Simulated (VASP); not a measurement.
# WS2 in VASP: notebook, part 2 of 3

VASP 6.6.1.

### Step 4. Single point, PBE+D3(BJ)

INCAR reads:

```
PREC     = Accurate       # precision mode
ENCUT    = 400            # plane-wave cutoff, eV
EDIFF    = 1E-6           # SCF threshold, eV
ISMEAR   = 0              # smearing method
SIGMA    = 0.05           # smearing width, eV
LREAL    = F              # projectors in reciprocal space
LASPH    = T              # aspherical terms in the spheres
NELM     = 120            # most SCF steps
ALGO     = Normal         # electronic algorithm
ISIF     = 2              # what is computed and relaxed
LWAVE    = F              # write WAVECAR
LCHARG   = F              # write CHGCAR
LDIPOL   = T            
IDIPOL   = 3            
DIPOL    = 0.5 0.5 0.408
GGA      = PE             # functional
IVDW     = 12             # dispersion correction
NBANDS   = 35             # bands
GGA_COMPAT= F            
NELMDL   = -8
```

KPOINTS reads:

```
Automatic mesh
0
Gamma
  9 9 1
```

POSCAR reads:

```
WS2
1.0
    3.1595945778      0.0000000000      0.0000000000
   -1.5797972889      2.7362891701      0.0000000000
    0.0000000000      0.0000000000     23.8037625957
W S
2 4
Direct
    0.0000000000      0.0000000000      0.2552512707
    0.0000000000      0.0000000000      0.5615844089
    0.3333333333      0.6666666667      0.3214567977
    0.3333333333      0.6666666667      0.1890457436
    0.3333333333      0.6666666667      0.6277899360
    0.3333333333      0.6666666667      0.4953788818
```

Potentials or basis: VASP PAW PBE potentials, release 64 (W_sv, S).

Run with:

```sh
cat potpaw_PBE.64/W_sv/POTCAR potpaw_PBE.64/S/POTCAR > POTCAR
mpirun -np 1 vasp_std > vasp.out
```

OUTCAR:

```text
PREC = Accurate
   ENCUT = 400
   EDIFF = 1E-6
   ISMEAR = 0
   LREAL = F
   LASPH = T
   NELM = 120
   ISIF = 2
   GGA = PE
   IVDW = 12
   NELMDL = -8
 IVDW          = 12

 ion  position               nearest neighbor table
   1  0.000  0.000  0.255-   3 2.41   3 2.41   3 2.41   4 2.41   4 2.41   4 2.41
   2  0.000  0.000  0.562-   5 2.41   6 2.41   5 2.41   6 2.41   5 2.41   6 2.41
   3  0.333  0.667  0.321-   1 2.41   1 2.41   1 2.41
   4  0.333  0.667  0.189-   1 2.41   1 2.41   1 2.41
   5  0.333  0.667  0.628-   2 2.41   2 2.41   2 2.41
   6  0.333  0.667  0.495-   2 2.41   2 2.41   2 2.41

  LATTYP: Found a hexagonal cell.
 ALAT       =     3.1595945778
 C/A-ratio  =     7.5338028375

  Lattice vectors:

 A1 = (   3.1595945778,   0.0000000000,   0.0000000000)
 A2 = (  -1.5797972889,   2.7362891701,   0.0000000000)
 A3 = (   0.0000000000,   0.0000000000,  23.8037625957)

Analysis of symmetry for initial positions (statically):
=====================================================================
 Subroutine PRICEL returns:
 Original cell was already a primitive cell.

 Routine SETGRP: Setting up the symmetry group for a
 hexagonal supercell.

 Subroutine GETGRP returns: Found 12 space group operations
 (whereof  6 operations were pure point group operations)
 out of a pool of 24 trial point group operations.

The static configuration has the point symmetry C_3v.
 The point group associated with its full space group is D_3h.

Analysis of symmetry for dynamics (positions and initial velocities):
=====================================================================
 Subroutine PRICEL returns:
 Original cell was already a primitive cell.

 Routine SETGRP: Setting up the symmetry group for a
 hexagonal supercell.

 Subroutine GETGRP returns: Found 12 space group operations
 (whereof  6 operations were pure point group operations)
 out of a pool of 24 trial point group operations.

The dynamic configuration has the point symmetry C_3v.
 The point group associated with its full space group is D_3h.

 Subroutine INISYM returns: Found 12 space group operations
 (whereof  6 operations are pure point group operations),
 and found     1 'primitive' translations

----------------------------------------------------------------------------------------

                                     Primitive cell

  volume of cell :     205.7970

  direct lattice vectors                    reciprocal lattice vectors
     3.159594578  0.000000000  0.000000000     0.316496302  0.182729225  0.000000000
    -1.579797289  2.736289170  0.000000000     0.000000000  0.365458450  0.000000000
     0.000000000  0.000000000 23.803762596     0.000000000  0.000000000  0.042010165

  length of vectors
     3.159594578  3.159594578 23.803762596     0.365458450  0.365458450  0.042010165

  position of ions in fractional coordinates (direct lattice)
     0.000000000  0.000000000  0.255251271
     0.000000000  0.000000000  0.561584409
     0.333333333  0.666666667  0.321456798
     0.333333333  0.666666667  0.189045744
     0.333333333  0.666666667  0.627789936
     0.333333333  0.666666667  0.495378882

  ion indices of the primitive-cell ions
   primitive index   ion index
                 1           1
[... 45 lines left out ...]
  0.333333  0.333333  0.000000      2.000000
   k-points           NKPTS =     12   k-points in BZ     NKDIM =     12   number of bands    NBANDS=     35
   number of dos      NEDOS =    301   number of ions     NIONS =      6
   total plane-waves  NPLWV =  92160
   dimension x,y,z NGX =    24 NGY =   24 NGZ =  160
   dimension x,y,z NGXF=    48 NGYF=   48 NGZF=  320
   ions per type =               2   4
   NGX,Y,Z   is equivalent  to a cutoff of  12.63, 12.63, 11.17 a.u.
   NGXF,Y,Z  is equivalent  to a cutoff of  25.26, 25.26, 22.35 a.u.
 SYSTEM =  unknown system
   PREC   = accura    normal or accurate (medium, high low for compatibility)
   ISTART =      0    job   : 0-new  1-cont  2-samecut
   ICHARG =      2    charge: 1-file 2-atom 10-const
   ISPIN  =      1    spin polarized calculation?
   LNONCOLLINEAR =      F non collinear calculations
   LSORBIT =      F    spin-orbit coupling
   LASPH  =      T    aspherical Exc in radial PAW
   ENCUT  =  400.0 eV  29.40 Ry    5.42 a.u.   5.15  5.15 38.82*2*pi/ulx,y,z
   NELM   =    120;   NELMIN=  2; NELMDL= -8     # of ELM steps
   EDIFF  = 0.1E-05   stopping-criterion for ELM
   LREAL  =      F    real-space projection
   EDIFFG = 0.1E-04   stopping-criterion for IOM
   NSW    =      0    number of steps for IOM
   IBRION =     -1    ionic relax: 0-MD 1-quasi-New 2-CG
   NFREE  =      0    steps in history (QN), initial steepest desc. (CG)
   ISIF   =      2    stress and relaxation
   ISYM   =      2    0-nonsym 1-usesym 2-fastsym
   POTIM  = 0.5000    time-step for ionic-motion
   TEBEG  =    0.0;   TEEND  =   0.0 temperature during run
   PSTRESS=    0.0 pullay stress
   NELECT =      52.0000    total number of electrons
   NUPDOWN=      -1.0000    fix difference up-down
   EMIN   =  10.00;   EMAX   =-10.00  energy-range for DOS
   EFERMI =   0.00;   METHOD = LEGACY
   ISMEAR =     0;   SIGMA  =   0.05  broadening in eV -4-tet -1-fermi 0-gaus
   EFERMI_NEDOS =   21; number of points for ismear=-14 and -15
   IALGO  =     38    algorithm
   IMIX   =      4    mixing-type and parameters
     AMIX     =   0.40;   BMIX     =  1.00
     AMIX_MAG =   1.60;   BMIX_MAG =  1.00
  volume/ion in A,a.u.               =      34.30       231.46
  Fermi-wavevector in a.u.,A,eV,Ry     =   1.034974  1.955818 14.574181  1.071172
  Thomas-Fermi vector in A             =   2.169295
   LORBIT       =      0    0 simple, 1 ext, 2 COOP (PROOUT), +10 PAW based schemes
   GGA     = PE    functional components
   LHFCALC =     F    Hartree Fock is set to
   AEXX    =    0.0000 exact exchange contribution
   IVDW    =    12    specifies the selected vdW correction
   LEPSILON=     F    determine dielectric tensor
   LRPA    =     F    only Hartree local field effects (RPA)
 non-spin polarized calculation
 Gauss-broadening in eV      SIGMA  =   0.05
  energy-cutoff  :      400.00
  volume of cell :      205.80
 maximum number of plane-waves:      3765
 NGX is ok and might be reduce to    24
   NGX = 11   NGY = 11   NGZ = 77

 dipolmoment           0.000000      0.000000      0.000127 electrons x Angstroem

 number of electron      51.9999995 magnetization

 dipolmoment           0.000000      0.000000     -0.000006 electrons x Angstroem

 Free energy of the ion-electron system (eV)
  ---------------------------------------------------
  ext. energy  EPLUGINS =         0.00000000
  ---------------------------------------------------
  free energy    TOTEN  =       -47.33259086 eV

  energy without entropy =      -47.33259086  energy(sigma->0) =      -47.33259086

 E-fermi :   1.0507     XC(G=0):  -6.2393

 val. band max:        0.8223928115   @ k =   0.0000   0.0000   0.0000
 cond. band min:       2.7366174184   @ k =   0.3333   0.3333   0.0000
 fundamental gap:      1.9142246069
 Fermi energy:         1.0506618901

 k-point     1 :       0.0000    0.0000    0.0000
  band No.  band energies     occupation
      1     -73.1937      2.00000
      2     -73.1937      2.00000
      3     -37.4445      2.00000
      4     -37.4445      2.00000
      5     -37.2703      2.00000
      6     -37.2703      2.00000
[... 445 lines left out ...]
     34       6.5279      0.00000
     35       7.2232      0.00000

------------------------ aborting loop because EDIFF is reached ----------------------------------------

 vacuum level on the upper side and lower side of the slab       (xc-potential included)        -0.168        -0.170

 Edisp (eV)   -2.01693

 E8    (eV) :    -0.8787

  FORCE on cell =-STRESS in cart. coord.  units (eV):
  Direction    XX          YY          ZZ          XY          YZ          ZX
  --------------------------------------------------------------------------------------
  -------------------------------------------------------------------------------------
  Total      -0.16897    -0.16897    -0.53556     0.00000    -0.00000     0.00000
  in kB      -1.31551    -1.31551    -4.16944     0.00000    -0.00000     0.00000
  external pressure =       -2.27 kB  Pullay stress =        0.00 kB

 VOLUME and BASIS-vectors are now :
 -----------------------------------------------------------------------------
  energy-cutoff  :      400.00
  volume of cell :      205.80
      direct lattice vectors                 reciprocal lattice vectors
     3.159594578  0.000000000  0.000000000     0.316496302  0.182729225  0.000000000
    -1.579797289  2.736289170  0.000000000     0.000000000  0.365458450  0.000000000
     0.000000000  0.000000000 23.803762596     0.000000000  0.000000000  0.042010165

 POSITION                                       TOTAL-FORCE (eV/Angst)
 -----------------------------------------------------------------------------------
      0.00000      0.00000      6.07594         0.000000      0.000000      0.030155
      0.00000      0.00000     13.36782         0.000000      0.000000     -0.030155
     -0.00000      1.82419      7.65188        -0.000000      0.000000      0.058251
     -0.00000      1.82419      4.50000        -0.000000     -0.000000     -0.000649
     -0.00000      1.82419     14.94376        -0.000000     -0.000000      0.000649
     -0.00000      1.82419     11.79188        -0.000000     -0.000000     -0.058251
 -----------------------------------------------------------------------------------
    total drift:                                0.000000     -0.000000     -0.000393

  FREE ENERGIE OF THE ION-ELECTRON SYSTEM (eV)
  ---------------------------------------------------
  free  energy   TOTEN  =       -49.3495224027 eV

  energy  without entropy=      -49.3495224027  energy(sigma->0) =      -49.34952240

 vacuum level on the upper side and lower side of the slab         6.338         6.337
```

It took 48 s on 1 thread of Intel Xeon Platinum 8559C (Emerald Rapids), shared host; peak memory 0.3 GiB.

Results:

```
Free energy                : -49.3495 eV
Largest force              : 0.058 eV/Å
Band gap on the k mesh     : 1.91 eV, direct
Dispersion energy per atom : -0.336 eV
```

Forces in eV/Å, atoms in the order of the input:
```
W    0.000  0.000  0.030
W    0.000  0.000 -0.030
S    0.000  0.000  0.058
S    0.000  0.000 -0.001
S    0.000  0.000  0.001
S    0.000  0.000 -0.058
```

Levels at points of the mesh, in eV from the valence-band top:
| k point | band 24 | band 25 | band 26 | band 27 | band 28 | band 29 |
| --- | --- | --- | --- | --- | --- | --- |
| (0.00, 0.00, 0.00) | -1.58 | -0.26 | 0.00 | 2.92 | 2.92 | 2.93 |

Caveat: spin-orbit coupling is left out, which moves the levels of the heavy elements.

(Continued in part 3 of 3.)
